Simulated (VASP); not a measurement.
# ScAl2P3 (P4mm) in VASP: a series of runs

The runs below take ScAl2P3 through relaxation of cell and atoms, with PBE.

Program: VASP 6.6.1. These are calculated values, not measurements. Logs are shortened: lines on timing, memory, paths and dates and some standing lists are left out, and cuts for length are marked.

**1. The cell of the first run**

Symmetry: P4mm, No. 99, tetragonal system. Conventional cell: a = 3.680 Å, b = 3.680 Å, c = 8.432 Å, α = 90.00°, β = 90.00°, γ = 90.00°. Within 3.3 Å of Sc (site symmetry 4mm) lie 5 P at 2.54 to 2.70 Å and 4 Al at 3.26 Å. Al (site symmetry 4mm) has 5 P at 2.27 to 2.47 Å within 3.0 Å. Al (site symmetry 4mm) has 4 P at 2.66 Å and 4 Sc at 3.26 Å within 3.5 Å. P (site symmetry 4mm) has 5 Al at 2.27 to 2.66 Å and 1 Sc at 2.54 Å within 3.0 Å. Within 3.3 Å of P (site symmetry 2mm) lie 2 Al at 2.47 Å and 4 P at 2.60 Å and 2 Sc at 2.70 Å.

The cell was generated, and may not be a known phase.

**2. Relaxation of cell and atoms, PBE**

INCAR

```
PREC = Accurate
ENCUT = 600
EDIFF = 1E-6
ISMEAR = 0
SIGMA = 0.1
LREAL = False
LASPH = True
NELM = 60
ALGO = Normal
ISIF = 3
LWAVE = False
LCHARG = False
GGA = PE
IBRION = 2
NSW = 90
EDIFFG = -0.04
```

KPOINTS

```
regular mesh
0
Gamma
  6 6 2
```

POSCAR

```
ScAl2P3
1.0
    3.6799219895      0.0000000000      0.0000000000
    0.0000000000      3.6799219895      0.0000000000
    0.0000000000      0.0000000000      8.4322602619
Sc Al P
1 2 3
Direct
    0.0000000000      0.0000000000      0.8495298045
    0.0000000000      0.0000000000      0.2791891239
    0.5000000000      0.5000000000      0.6158494495
    0.0000000000      0.0000000000      0.5487322608
    0.0000000000      0.5000000000      0.0845850507
    0.5000000000      0.0000000000      0.0845850507
```

Potentials or basis: VASP PAW PBE potentials, release 64 (Sc_sv, Al, P).

Launch:

```sh
$ cat potpaw_PBE.64/Sc_sv/POTCAR potpaw_PBE.64/Al/POTCAR potpaw_PBE.64/P/POTCAR > POTCAR
$ mpirun -np 1 vasp_std > vasp.out
```

OUTCAR:

```text
PREC = Accurate
   ENCUT = 600
   EDIFF = 1E-6
   ISMEAR = 0
   LREAL = False
   LASPH = True
   NELM = 60
   ISIF = 3
   GGA = PE
   IBRION = 2
   NSW = 90
   EDIFFG = -0.04

 ion  position               nearest neighbor table
   1  0.000  0.000  0.850-   4 2.54   5 2.70   6 2.70   5 2.70   6 2.70   3 3.26   3 3.26   3 3.26
                             3 3.26
   2  0.000  0.000  0.279-   4 2.27   5 2.47   6 2.47   5 2.47   6 2.47
   3  0.500  0.500  0.616-   4 2.66   4 2.66   4 2.66   4 2.66   1 3.26   1 3.26   1 3.26   1 3.26

   4  0.000  0.000  0.549-   2 2.27   1 2.54   3 2.66   3 2.66   3 2.66   3 2.66
   5  0.000  0.500  0.085-   2 2.47   2 2.47   6 2.60   6 2.60   6 2.60   6 2.60   1 2.70   1 2.70

   6  0.500  0.000  0.085-   2 2.47   2 2.47   5 2.60   5 2.60   5 2.60   5 2.60   1 2.70   1 2.70

  LATTYP: Found a simple tetragonal cell.
 ALAT       =     3.6799219895
 C/A-ratio  =     2.2914236459

  Lattice vectors:

 A1 = (   3.6799219895,   0.0000000000,   0.0000000000)
 A2 = (   0.0000000000,   3.6799219895,   0.0000000000)
 A3 = (   0.0000000000,   0.0000000000,   8.4322602619)

Analysis of symmetry for initial positions (statically):
=====================================================================
 Subroutine PRICEL returns:
 Original cell was already a primitive cell.

 Routine SETGRP: Setting up the symmetry group for a
 simple tetragonal supercell.

 Subroutine GETGRP returns: Found  8 space group operations
 (whereof  8 operations were pure point group operations)
 out of a pool of 16 trial point group operations.

The static configuration has the point symmetry C_4v.

Analysis of symmetry for dynamics (positions and initial velocities):
=====================================================================
 Subroutine PRICEL returns:
 Original cell was already a primitive cell.

 Routine SETGRP: Setting up the symmetry group for a
 simple tetragonal supercell.

 Subroutine GETGRP returns: Found  8 space group operations
 (whereof  8 operations were pure point group operations)
 out of a pool of 16 trial point group operations.

The dynamic configuration has the point symmetry C_4v.

 Subroutine INISYM returns: Found  8 space group operations
 (whereof  8 operations are pure point group operations),
 and found     1 'primitive' translations

----------------------------------------------------------------------------------------

                                     Primitive cell

  volume of cell :     114.1882

  direct lattice vectors                    reciprocal lattice vectors
     3.679921989  0.000000000  0.000000000     0.271744891  0.000000000  0.000000000
     0.000000000  3.679921989  0.000000000     0.000000000  0.271744891  0.000000000
     0.000000000  0.000000000  8.432260262     0.000000000  0.000000000  0.118592165

  length of vectors
     3.679921989  3.679921989  8.432260262     0.271744891  0.271744891  0.118592165

  position of ions in fractional coordinates (direct lattice)
     0.000000000  0.000000000  0.849529805
     0.000000000  0.000000000  0.279189124
     0.500000000  0.500000000  0.615849449
     0.000000000  0.000000000  0.548732261
     0.000000000  0.500000000  0.084585051
     0.500000000  0.000000000  0.084585051

  ion indices of the primitive-cell ions
   primitive index   ion index
                 1           1
                 2           2
                 3           3
                 4           4
                 5           5
                 6           6

----------------------------------------------------------------------------------------

 KPOINTS: regular mesh

Automatic generation of k-mesh.
 Grid dimensions read from file:
 generate k-points for:    6    6    2

 Generating k-lattice:

  Cartesian coordinates                     Fractional coordinates (reciprocal lattice)
     0.045290815  0.000000000  0.000000000     0.166666667  0.000000000  0.000000000
     0.000000000  0.045290815  0.000000000     0.000000000  0.166666667  0.000000000
     0.000000000  0.000000000  0.059296082     0.000000000  0.000000000  0.500000000

  Length of vectors
     0.045290815  0.045290815  0.059296082

  Shift w.r.t. Gamma in fractional coordinates (k-lattice)
     0.000000000  0.000000000  0.000000000

 Subroutine IBZKPT returns following result:
 ===========================================

 Found     20 irreducible k-points:

 Following reciprocal coordinates:
            Coordinates               Weight
  0.000000  0.000000  0.000000      1.000000
  0.166667  0.000000  0.000000      4.000000
  0.333333  0.000000  0.000000      4.000000
  0.500000  0.000000  0.000000      2.000000
  0.166667  0.166667  0.000000      4.000000
  0.333333  0.166667  0.000000      8.000000
[... 12 lines left out ...]
  0.500000  0.333333  0.500000      4.000000
  0.500000  0.500000  0.500000      1.000000
   k-points           NKPTS =     20   k-points in BZ     NKDIM =     20   number of bands    NBANDS=     20
   number of dos      NEDOS =    301   number of ions     NIONS =      6
   total plane-waves  NPLWV =  63000
   dimension x,y,z NGX =    30 NGY =   30 NGZ =   70
   dimension x,y,z NGXF=    60 NGYF=   60 NGZF=  140
   ions per type =               1   2   3
   NGX,Y,Z   is equivalent  to a cutoff of  13.55, 13.55, 13.80 a.u.
   NGXF,Y,Z  is equivalent  to a cutoff of  27.11, 27.11, 27.60 a.u.
 SYSTEM =  unknown system
   PREC   = accura    normal or accurate (medium, high low for compatibility)
   ISTART =      0    job   : 0-new  1-cont  2-samecut
   ICHARG =      2    charge: 1-file 2-atom 10-const
   ISPIN  =      1    spin polarized calculation?
   LNONCOLLINEAR =      F non collinear calculations
   LSORBIT =      F    spin-orbit coupling
   LASPH  =      T    aspherical Exc in radial PAW
   ENCUT  =  600.0 eV  44.10 Ry    6.64 a.u.   7.35  7.35 16.84*2*pi/ulx,y,z
   NELM   =     60;   NELMIN=  2; NELMDL= -5     # of ELM steps
   EDIFF  = 0.1E-05   stopping-criterion for ELM
   LREAL  =      F    real-space projection
   EDIFFG = -.4E-01   stopping-criterion for IOM
   NSW    =     90    number of steps for IOM
   IBRION =      2    ionic relax: 0-MD 1-quasi-New 2-CG
   NFREE  =      1    steps in history (QN), initial steepest desc. (CG)
   ISIF   =      3    stress and relaxation
   ISYM   =      2    0-nonsym 1-usesym 2-fastsym
   POTIM  = 0.5000    time-step for ionic-motion
   TEBEG  =    0.0;   TEEND  =   0.0 temperature during run
   PSTRESS=    0.0 pullay stress
   NELECT =      32.0000    total number of electrons
   NUPDOWN=      -1.0000    fix difference up-down
   EMIN   =  10.00;   EMAX   =-10.00  energy-range for DOS
   EFERMI =   0.00;   METHOD = LEGACY
   ISMEAR =     0;   SIGMA  =   0.10  broadening in eV -4-tet -1-fermi 0-gaus
   EFERMI_NEDOS =   21; number of points for ismear=-14 and -15
   IALGO  =     38    algorithm
   IMIX   =      4    mixing-type and parameters
     AMIX     =   0.40;   BMIX     =  1.00
     AMIX_MAG =   1.60;   BMIX_MAG =  1.00
  volume/ion in A,a.u.               =      19.03       128.43
  Fermi-wavevector in a.u.,A,eV,Ry     =   1.071316  2.024494 15.615662  1.147719
  Thomas-Fermi vector in A             =   2.207053
   LORBIT       =      0    0 simple, 1 ext, 2 COOP (PROOUT), +10 PAW based schemes
   GGA     = PE    functional components
   LHFCALC =     F    Hartree Fock is set to
   AEXX    =    0.0000 exact exchange contribution
   IVDW    =     0    specifies the selected vdW correction
   LEPSILON=     F    determine dielectric tensor
   LRPA    =     F    only Hartree local field effects (RPA)
 conjugate gradient relaxation of ions
 non-spin polarized calculation
 Gauss-broadening in eV      SIGMA  =   0.10
  energy-cutoff  :      600.00
  volume of cell :      114.19
 maximum number of plane-waves:      3865
 NGX is ok and might be reduce to    30

--------------------------------------- Ionic step        1  -------------------------------------------

 number of electron      31.9999999 magnetization

 Free energy of the ion-electron system (eV)
  ---------------------------------------------------
  ext. energy  EPLUGINS =         0.00000000
  ---------------------------------------------------
  free energy    TOTEN  =       -31.16878511 eV

  energy without entropy =      -31.15048237  energy(sigma->0) =      -31.15963374

------------------------ aborting loop because EDIFF is reached ----------------------------------------

  FORCE on cell =-STRESS in cart. coord.  units (eV):
  Direction    XX          YY          ZZ          XY          YZ          ZX
  --------------------------------------------------------------------------------------
  -------------------------------------------------------------------------------------
  Total       -0.9039244     -0.9039244     -0.3622226      0.0000000     -0.0000000      0.0000000
  in kB      -12.6829849    -12.6829849     -5.0823543      0.0000000     -0.0000000      0.0000000
  external PRESSURE =     -10.1494414 kB  Pullay stress =       0.0000000 kB
[... 65 lines left out ...]
  energy  without entropy=      -31.1875256626  energy(sigma->0) =      -31.19527525

--------------------------------------- Ionic step        3  -------------------------------------------

 number of electron      31.9999999 magnetization

 E-fermi :   6.6912     XC(G=0): -10.0063

 val. band max:        6.6627307596   @ k =   0.5000   0.3333   0.5000
 cond. band min:       6.7112534991   @ k =   0.0000   0.0000   0.0000
 fundamental gap:      0.0485227395
 Fermi energy:         6.6911995155

 k-point     1 :       0.0000    0.0000    0.0000
  band No.  band energies     occupation
      1     -42.9880      2.00000
      2     -21.6990      2.00000
      3     -21.6181      2.00000
      4     -21.6181      2.00000
      5      -7.9560      2.00000
      6      -5.4400      2.00000
[... 12 lines left out ...]
     19       8.5277      0.00000
[... 633 lines left out ...]
  energy  without entropy=      -31.2000808870  energy(sigma->0) =      -31.20598543

--------------------------------------- Ionic step        8  -------------------------------------------

 number of electron      32.0000001 magnetization

 Free energy of the ion-electron system (eV)
  ---------------------------------------------------
  ext. energy  EPLUGINS =         0.00000000
  ---------------------------------------------------
  free energy    TOTEN  =       -31.21208911 eV

  energy without entropy =      -31.20007355  energy(sigma->0) =      -31.20608133

 E-fermi :   6.5275     XC(G=0):  -9.9412

 val. band max:        6.5114698295   @ k =   0.3333   0.0000   0.0000
 cond. band min:       6.5276145499   @ k =   0.5000   0.3333   0.5000
 fundamental gap:      0.0161447204
 Fermi energy:         6.5274691492

 k-point     1 :       0.0000    0.0000    0.0000
  band No.  band energies     occupation
      1     -43.1816      2.00000
      2     -21.8861      2.00000
      3     -21.8141      2.00000
      4     -21.8141      2.00000
      5      -7.9904      2.00000
      6      -5.4429      2.00000
[... 12 lines left out ...]
     19       8.3396      0.00000
[... 469 lines left out ...]
  FREE ENERGIE OF THE ION-ELECTRON SYSTEM (eV)
  ---------------------------------------------------
  free  energy   TOTEN  =       -31.2120891086 eV

  energy  without entropy=      -31.2000735452  energy(sigma->0) =      -31.20608133

 reached required accuracy - stopping structural energy minimisation
```

Run time: 4.3 min. Hardware: 1 thread of Intel Xeon Platinum 8375C at 2.90GHz (Ice Lake), shared host; peak memory 0.28 GiB.

What came out:

| Quantity | Value |
| --- | --- |
| Free energy | -31.2121 eV |
| Relaxed volume | 18.91 Å³/atom |
| Relaxed cell | a = 3.678 Å, b = 3.678 Å, c = 8.385 Å, α = 90.00°, β = 90.00°, γ = 90.00° |
| Space group after relaxing (to 0.1 Å) | P4mm (No. 99) |
| Energy gained by relaxing | 7.2 meV/atom |
| Ionic steps | 8 |
| Pressure after relaxing | 0.0 GPa |
| Largest force after relaxing | 0.036 eV/Å |
| Band gap on the k mesh | zero (bands 16 and 17 overlap by 0.93 eV) |

Forces on the atoms (eV/Å):
```
Sc   0.000  0.000 -0.003
Al   0.000  0.000  0.027
Al   0.000  0.000  0.023
P    0.000  0.000 -0.036
P    0.000  0.000 -0.006
P    0.000  0.000 -0.006
```

The path:
| step | energy change (eV) | largest force (eV/Å) | pressure (GPa) | volume (Å³) |
| --- | --- | --- | --- | --- |
| 1 | 0.0000 | 0.7307 | -1.01 | 114.19 |
| 2 | -0.0342 | 0.2653 | 0.37 | 112.21 |
| 3 | -0.0354 | 0.1539 | 0.71 | 111.77 |
| 4 | -0.0405 | 0.0727 | 0.05 | 112.87 |
| 5 | -0.0407 | 0.0673 | -0.08 | 113.10 |
| 6 | -0.0424 | 0.0540 | -0.02 | 113.19 |
| 7 | -0.0431 | 0.0521 | 0.05 | 113.29 |
| 8 | -0.0433 | 0.0365 | -0.04 | 113.44 |

Final structure:
```xyz
6
Lattice="3.6782 0.0000 0.0000 0.0000 3.6782 0.0000 0.0000 0.0000 8.3849" Properties=species:S:1:pos:R:3 pbc="T T T"
Sc    0.0000    0.0000    7.1834
Al    0.0000    3.6782    2.2921
Al    1.8391    1.8391    5.1944
P     3.6782    3.6782    4.5756
P     0.0000    1.8391    0.7010
P     1.8391    3.6782    0.7010
```

Caveat: the k points lie up to 0.37 Å⁻¹ apart in the final cell, too coarse for converged energies and pressures of a metal.

**3. Relaxation of cell and atoms, PBE**

This run uses another cell than the first one, of 18.88 Å³/atom.

INCAR

```
ALGO     = Normal         # electronic algorithm
EDIFF    = 1E-6           # SCF threshold, eV
EDIFFG   = -0.01          # ionic threshold
ENCUT    = 600            # plane-wave cutoff, eV
GGA      = PE             # functional
IBRION   = 2              # ionic algorithm
ISIF     = 3              # what is computed and relaxed
ISMEAR   = 0              # smearing method
LASPH    = T              # aspherical terms in the spheres
LCHARG   = F              # write CHGCAR
LREAL    = F              # projectors in reciprocal space
LWAVE    = F              # write WAVECAR
NELM     = 60             # most SCF steps
NSW      = 100            # ionic steps
PREC     = Accurate       # precision mode
SIGMA    = 0.1            # smearing width, eV
```

KPOINTS

```
k-points
0
Gamma
  10 10 6
```

POSCAR

```
ScAl2P3
1.0
    3.6754149107      0.0000000000      0.0000000000
    0.0000000000      3.6754149107      0.0000000000
    0.0000000000      0.0000000000      8.3843067709
Sc Al P
1 2 3
Direct
    0.0000000000      0.0000000000      0.8564790495
    0.0000000000      0.0000000000      0.2734711608
    0.5000000000      0.5000000000      0.6205824679
    0.0000000000      0.0000000000      0.5456865214
    0.0000000000      0.5000000000      0.0831257703
    0.5000000000      0.0000000000      0.0831257703
```

Potentials or basis: VASP PAW PBE potentials, release 64 (Sc_sv, Al, P).

Launch:

```sh
$ cat potpaw_PBE.64/Sc_sv/POTCAR potpaw_PBE.64/Al/POTCAR potpaw_PBE.64/P/POTCAR > POTCAR
$ mpirun -np 1 vasp_std > vasp.out
```

Run time: 15 min. Hardware: 1 thread of Intel Xeon Platinum 8375C at 2.90GHz (Ice Lake), shared host; peak memory 0.41 GiB.

Results (log left out):

* Free energy: -31.1987 eV
* Relaxed volume: 18.79 Å³/atom
* Relaxed cell: a = 3.660 Å, b = 3.660 Å, c = 8.413 Å, α = 90.00°, β = 90.00°, γ = 90.00°
* Space group after relaxing (to 0.1 Å): P4mm (No. 99)
* Energy gained by relaxing: 0.9 meV/atom
* Ionic steps: 9
* Pressure after relaxing: 0.0 GPa
* Largest force after relaxing: 0.006 eV/Å
* Band gap on the k mesh: zero (bands 16 and 17 overlap by 1.04 eV)

Forces on the atoms (eV/Å):
```
Sc   0.000  0.000  0.001
Al   0.000  0.000  0.006
Al   0.000  0.000  0.004
P    0.000  0.000 -0.004
P    0.000  0.000 -0.003
P    0.000  0.000 -0.003
```

Step by step:
```
step  energy change (eV)  largest force (eV/Å)  pressure (GPa)  volume (Å³)
   1              0.0000                0.2658           -0.01       113.26
   2             -0.0034                0.1169           -0.12       113.24
   3             -0.0044                0.0909           -0.20       113.21
   4             -0.0050                0.0195            0.05       112.75
   5             -0.0050                0.0164            0.05       112.78
   6             -0.0051                0.0111            0.00       112.77
   7             -0.0052                0.0112           -0.02       112.77
   8             -0.0052                0.0118           -0.02       112.77
   9             -0.0052                0.0064            0.01       112.72
```

Final structure:
```
Sc Al P
1.0
     3.66032    0.00000    0.00000
     0.00000    3.66032    0.00000
     0.00000    0.00000    8.41342
Sc Al P
1 2 3
Direct
  0.00000 0.00000 0.85334
  0.00000 0.00000 0.27529
  0.50000 0.50000 0.62080
  0.00000 0.00000 0.54649
  0.00000 0.50000 0.08328
  0.50000 0.00000 0.08328
```

Levels at points of the mesh, in eV from the Fermi level:
```
           k point  band 13  band 14  band 15  band 16  band 17  band 18  band 19  band 20
(0.00, 0.00, 0.00)    -2.15    -2.15    -1.39    -0.07     0.62     1.71     1.71     1.98
(0.50, 0.00, 0.00)    -1.88    -1.85    -1.34    -1.22    -0.22    -0.04     1.50     1.71
(0.50, 0.50, 0.00)    -3.55    -3.55    -3.44    -0.69     0.41     0.41     0.60     2.54
(0.00, 0.00, 0.50)    -2.09    -1.73    -1.42    -0.25     0.84     1.26     1.26     1.43
(0.50, 0.00, 0.50)    -1.95    -1.88    -1.72    -1.11    -0.28     0.41     1.45     1.77
(0.50, 0.50, 0.50)    -3.61    -3.61    -3.54    -0.43    -0.18     0.56     0.56     2.02
```
